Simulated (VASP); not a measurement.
# TaS2 in VASP: single point with PBEsol+D3(BJ)

Aim: the single point of TaS2 with PBEsol+D3(BJ).

Everything below comes from runs of VASP 6.6.1. Logs are shortened: lines on timing, memory, paths and dates and some standing lists are left out, and cuts for length are marked.

### Step 1. The cell of the first run

The cell holds a slab with vacuum, 3 atoms: a = 3.225 Å, b = 3.225 Å, c = 24.520 Å, α = 90.00°, β = 90.00°, γ = 120.00°.

### Step 2. Single point, PBEsol+D3(BJ)

INCAR

```
ALGO = Normal
DIPOL = 0.5 0.5 0.369
EDIFF = 1E-6
ENCUT = 400
GGA = PS
GGA_COMPAT = False
IDIPOL = 3
ISIF = 2
ISMEAR = 0
IVDW = 12
LASPH = True
LCHARG = True
LDIPOL = True
LELF = True
LREAL = False
LVACPOTAV = True
LVHAR = True
LWAVE = False
NBANDS = 18
NELM = 120
NELMDL = -8
PREC = Accurate
SIGMA = 0.04
```

KPOINTS

```
k-points
0
Gamma
  12 12 1
```

POSCAR

```
TaS2
1.0
    3.2248399540      0.0000000000      0.0000000000
   -1.6124199770      2.7927933233      0.0000000000
    0.0000000000      0.0000000000     24.5200000000
S Ta
2 1
Direct
    0.6666666667      0.3333333333      0.3045212143
    0.6666666667      0.3333333333      0.4331717313
    0.3333333333      0.6666666667      0.3691959021
```

Potentials or basis: VASP PAW PBE potentials, release 64 (S, Ta_pv).

Launch:

```bash
cat potpaw_PBE.64/S/POTCAR potpaw_PBE.64/Ta_pv/POTCAR > POTCAR
mpirun -np 1 vasp_std > vasp.out
```

OUTCAR:

```text
EDIFF = 1E-6
   ENCUT = 400
   GGA = PS
   ISIF = 2
   ISMEAR = 0
   IVDW = 12
   LASPH = True
   LREAL = False
   NELM = 120
   NELMDL = -8
   PREC = Accurate
 IVDW          = 12

 ion  position               nearest neighbor table
   1  0.667  0.333  0.305-   3 2.45   3 2.45   3 2.45
   2  0.667  0.333  0.433-   3 2.43   3 2.43   3 2.43
   3  0.333  0.667  0.369-   2 2.43   2 2.43   2 2.43   1 2.45   1 2.45   1 2.45

  LATTYP: Found a hexagonal cell.
 ALAT       =     3.2248399540
 C/A-ratio  =     7.6034781105

  Lattice vectors:

 A1 = (   3.2248399540,   0.0000000000,   0.0000000000)
 A2 = (  -1.6124199770,   2.7927933233,   0.0000000000)
 A3 = (   0.0000000000,   0.0000000000,  24.5200000000)

Analysis of symmetry for initial positions (statically):
=====================================================================
 Subroutine PRICEL returns:
 Original cell was already a primitive cell.

 Routine SETGRP: Setting up the symmetry group for a
 hexagonal supercell.

 Subroutine GETGRP returns: Found  6 space group operations
 (whereof  6 operations were pure point group operations)
 out of a pool of 24 trial point group operations.

The static configuration has the point symmetry C_3v.

Analysis of symmetry for dynamics (positions and initial velocities):
=====================================================================
 Subroutine PRICEL returns:
 Original cell was already a primitive cell.

 Routine SETGRP: Setting up the symmetry group for a
 hexagonal supercell.

 Subroutine GETGRP returns: Found  6 space group operations
 (whereof  6 operations were pure point group operations)
 out of a pool of 24 trial point group operations.

The dynamic configuration has the point symmetry C_3v.

 Subroutine INISYM returns: Found  6 space group operations
 (whereof  6 operations are pure point group operations),
 and found     1 'primitive' translations

----------------------------------------------------------------------------------------

                                     Primitive cell

  volume of cell :     220.8348

  direct lattice vectors                    reciprocal lattice vectors
     3.224839954  0.000000000  0.000000000     0.310092908  0.179032224  0.000000000
    -1.612419977  2.792793323  0.000000000     0.000000000  0.358064448  0.000000000
     0.000000000  0.000000000 24.520000000     0.000000000  0.000000000  0.040783034

  length of vectors
     3.224839954  3.224839954 24.520000000     0.358064448  0.358064448  0.040783034

  position of ions in fractional coordinates (direct lattice)
     0.666666667  0.333333333  0.304521214
     0.666666667  0.333333333  0.433171731
     0.333333333  0.666666667  0.369195902

  ion indices of the primitive-cell ions
   primitive index   ion index
                 1           1
                 2           2
                 3           3

----------------------------------------------------------------------------------------

 KPOINTS: k-points

Automatic generation of k-mesh.
 Grid dimensions read from file:
 generate k-points for:   12   12    1

 Generating k-lattice:

  Cartesian coordinates                     Fractional coordinates (reciprocal lattice)
     0.025841076  0.014919352  0.000000000     0.083333333  0.000000000  0.000000000
     0.000000000  0.029838704  0.000000000     0.000000000  0.083333333  0.000000000
     0.000000000  0.000000000  0.040783034     0.000000000  0.000000000  1.000000000

  Length of vectors
     0.029838704  0.029838704  0.040783034

  Shift w.r.t. Gamma in fractional coordinates (k-lattice)
     0.000000000  0.000000000  0.000000000

 Subroutine IBZKPT returns following result:
 ===========================================

 Found     19 irreducible k-points:

 Following reciprocal coordinates:
            Coordinates               Weight
  0.000000  0.000000  0.000000      1.000000
  0.083333 -0.000000  0.000000      6.000000
  0.166667 -0.000000  0.000000      6.000000
  0.250000  0.000000  0.000000      6.000000
  0.333333 -0.000000  0.000000      6.000000
  0.416667 -0.000000  0.000000      6.000000
[... 11 lines left out ...]
  0.333333  0.250000  0.000000     12.000000
  0.333333  0.333333  0.000000      2.000000
   k-points           NKPTS =     19   k-points in BZ     NKDIM =     19   number of bands    NBANDS=     18
   number of dos      NEDOS =    301   number of ions     NIONS =      3
   total plane-waves  NPLWV =  92160
   dimension x,y,z NGX =    24 NGY =   24 NGZ =  160
   dimension x,y,z NGXF=    48 NGYF=   48 NGZF=  320
   ions per type =               2   1
   NGX,Y,Z   is equivalent  to a cutoff of  12.37, 12.37, 10.85 a.u.
   NGXF,Y,Z  is equivalent  to a cutoff of  24.74, 24.74, 21.70 a.u.
 SYSTEM =  unknown system
   PREC   = accura    normal or accurate (medium, high low for compatibility)
   ISTART =      0    job   : 0-new  1-cont  2-samecut
   ICHARG =      2    charge: 1-file 2-atom 10-const
   ISPIN  =      1    spin polarized calculation?
   LNONCOLLINEAR =      F non collinear calculations
   LSORBIT =      F    spin-orbit coupling
   LASPH  =      T    aspherical Exc in radial PAW
   ENCUT  =  400.0 eV  29.40 Ry    5.42 a.u.   5.26  5.26 39.99*2*pi/ulx,y,z
   NELM   =    120;   NELMIN=  2; NELMDL= -8     # of ELM steps
   EDIFF  = 0.1E-05   stopping-criterion for ELM
   LREAL  =      F    real-space projection
   EDIFFG = 0.1E-04   stopping-criterion for IOM
   NSW    =      0    number of steps for IOM
   IBRION =     -1    ionic relax: 0-MD 1-quasi-New 2-CG
   NFREE  =      0    steps in history (QN), initial steepest desc. (CG)
   ISIF   =      2    stress and relaxation
   ISYM   =      2    0-nonsym 1-usesym 2-fastsym
   POTIM  = 0.5000    time-step for ionic-motion
   TEBEG  =    0.0;   TEEND  =   0.0 temperature during run
   PSTRESS=    0.0 pullay stress
   NELECT =      23.0000    total number of electrons
   NUPDOWN=      -1.0000    fix difference up-down
   EMIN   =  10.00;   EMAX   =-10.00  energy-range for DOS
   EFERMI =   0.00;   METHOD = LEGACY
   ISMEAR =     0;   SIGMA  =   0.04  broadening in eV -4-tet -1-fermi 0-gaus
   EFERMI_NEDOS =   21; number of points for ismear=-14 and -15
   IALGO  =     38    algorithm
   IMIX   =      4    mixing-type and parameters
     AMIX     =   0.40;   BMIX     =  1.00
     AMIX_MAG =   1.60;   BMIX_MAG =  1.00
  volume/ion in A,a.u.               =      73.61       496.76
  Fermi-wavevector in a.u.,A,eV,Ry     =   0.770244  1.455550  8.072007  0.593276
  Thomas-Fermi vector in A             =   1.871406
   LORBIT       =      0    0 simple, 1 ext, 2 COOP (PROOUT), +10 PAW based schemes
   GGA     = PS    functional components
   LHFCALC =     F    Hartree Fock is set to
   AEXX    =    0.0000 exact exchange contribution
   IVDW    =    12    specifies the selected vdW correction
   LEPSILON=     F    determine dielectric tensor
   LRPA    =     F    only Hartree local field effects (RPA)
 non-spin polarized calculation
 Gauss-broadening in eV      SIGMA  =   0.04
  energy-cutoff  :      400.00
  volume of cell :      220.83
 maximum number of plane-waves:      4032
 NGX is ok and might be reduce to    24
   NGX = 11   NGY = 11   NGZ = 79

 dipolmoment           0.000000      0.000000      0.000128 electrons x Angstroem

 number of electron      23.0000003 magnetization

 dipolmoment           0.000000      0.000000     -0.002063 electrons x Angstroem

 Free energy of the ion-electron system (eV)
  ---------------------------------------------------
  ext. energy  EPLUGINS =         0.00000000
  ---------------------------------------------------
  free energy    TOTEN  =       -24.54439308 eV

  energy without entropy =      -24.54231643  energy(sigma->0) =      -24.54335476

 E-fermi :  -3.2017     XC(G=0):  -3.1008

 val. band max:       -3.2303589946   @ k =   0.1667   0.1667   0.0000
 cond. band min:      -3.0606546867   @ k =   0.3333   0.1667   0.0000
 fundamental gap:      0.1697043079
 Fermi energy:        -3.2016924466

 k-point     1 :       0.0000    0.0000    0.0000
  band No.  band energies     occupation
      1     -37.4101      2.00000
      2     -37.2118      2.00000
      3     -37.2118      2.00000
      4     -17.4137      2.00000
      5     -15.7789      2.00000
      6      -9.0379      2.00000
[... 10 lines left out ...]
     17       1.9785      0.00000
     18       2.4907      0.00000

 k-point     2 :       0.0833   -0.0000    0.0000
  band No.  band energies     occupation
      1     -37.4045      2.00000
      2     -37.2415      2.00000
      3     -37.2185      2.00000
      4     -17.3000      2.00000
      5     -15.7428      2.00000
      6      -8.9011      2.00000
[... 10 lines left out ...]
     17       2.3773      0.00000
     18       2.6303      0.00000

 k-point     3 :       0.1667   -0.0000    0.0000
  band No.  band energies     occupation
      1     -37.3890      2.00000
      2     -37.3217      2.00000
      3     -37.2367      2.00000
      4     -16.9779      2.00000
      5     -15.6406      2.00000
      6      -8.5308      2.00000
[... 10 lines left out ...]
     17       2.9243      0.00000
     18       3.0263      0.00000

 k-point     4 :       0.2500    0.0000    0.0000
  band No.  band energies     occupation
      1     -37.4293      2.00000
      2     -37.3677      2.00000
      3     -37.2615      2.00000
      4     -16.5038      2.00000
      5     -15.4910      2.00000
      6      -8.1444      2.00000
[... 270 lines left out ...]
      4     -15.3825      2.00000
      5     -15.1187      2.00000
      6      -8.3502      2.00000
[... 10 lines left out ...]
     17       4.2098      0.00000
     18       5.1736      0.00000

 k-point    18 :       0.3333    0.2500    0.0000
  band No.  band energies     occupation
      1     -37.5651      2.00000
      2     -37.4351      2.00000
      3     -37.3171      2.00000
      4     -15.1466      2.00000
      5     -15.0287      2.00000
      6      -8.3214      2.00000
[... 10 lines left out ...]
     17       3.7392      0.00000
     18       5.0482      0.00000

 k-point    19 :       0.3333    0.3333    0.0000
  band No.  band energies     occupation
      1     -37.5327      2.00000
      2     -37.4854      2.00000
      3     -37.3142      2.00000
      4     -15.0656      2.00000
      5     -14.9854      2.00000
      6      -8.3827      2.00000
[... 10 lines left out ...]
     17       3.9992      0.00000
     18       4.4767      0.00000

------------------------ aborting loop because EDIFF is reached ----------------------------------------

 Edisp (eV)   -0.73797

 E8    (eV) :    -0.5024

  FORCE on cell =-STRESS in cart. coord.  units (eV):
  Direction    XX          YY          ZZ          XY          YZ          ZX
  --------------------------------------------------------------------------------------
  -------------------------------------------------------------------------------------
  Total       1.59059     1.59059     0.12054     0.00000     0.00000    -0.00000
  in kB      11.53987    11.53987     0.87451     0.00000     0.00000    -0.00000
  external pressure =        7.98 kB  Pullay stress =        0.00 kB

 VOLUME and BASIS-vectors are now :
 -----------------------------------------------------------------------------
  energy-cutoff  :      400.00
  volume of cell :      220.83
      direct lattice vectors                 reciprocal lattice vectors
     3.224839954  0.000000000  0.000000000     0.310092908  0.179032224  0.000000000
    -1.612419977  2.792793323  0.000000000     0.000000000  0.358064448  0.000000000
     0.000000000  0.000000000 24.520000000     0.000000000  0.000000000  0.040783034

 POSITION                                       TOTAL-FORCE (eV/Angst)
 -----------------------------------------------------------------------------------
      1.61242      0.93093      7.46686         0.000000     -0.000000      0.064087
      1.61242      0.93093     10.62137        -0.000000      0.000000      0.158973
     -0.00000      1.86186      9.05268         0.000000     -0.000000     -0.223060
 -----------------------------------------------------------------------------------
    total drift:                               -0.000000      0.000000     -0.000211

  FREE ENERGIE OF THE ION-ELECTRON SYSTEM (eV)
  ---------------------------------------------------
  free  energy   TOTEN  =       -25.2823677068 eV

  energy  without entropy=      -25.2802910661  energy(sigma->0) =      -25.28132939

 vacuum level on the upper side and lower side of the slab         2.704         2.746
```

Wall time 70 s (1 thread of Intel Xeon (Emerald Rapids), shared host); peak memory 0.3 GiB.

Results:

| Item | Value |
| --- | --- |
| Free energy | -25.2824 eV |
| Largest force | 0.223 eV/Å |
| Band gap on the k mesh | zero (an odd number of electrons rules out a gap without spin polarisation) |
| Dispersion energy per atom | -0.246 eV |

Forces on the atoms (eV/Å):
```
S    0.000  0.000  0.064
S    0.000  0.000  0.159
Ta   0.000  0.000 -0.223
```

Levels at points of the mesh, in eV from the Fermi level:
```
           k point  band 7  band 8  band 9  band 10  band 11  band 12  band 13  band 14  band 15  band 16
(0.00, 0.00, 0.00)   -2.18   -2.18   -1.71    -0.96    -0.96     0.86     3.62     3.62     3.68     3.68
(0.50, 0.00, 0.00)   -4.61   -3.87   -2.78    -1.66    -0.90    -0.27     4.22     4.49     4.68     5.66
```

Caveat: the PAW data sets were made with another functional, which shifts forces and pressure a little; spin-orbit coupling is left out, which moves the levels of the heavy elements; an odd number of electrons without spin polarisation forces a metal; a magnetic or distorted state may lie lower.

The gap in the log of VASP goes by the Fermi energy; the results here count the filled bands.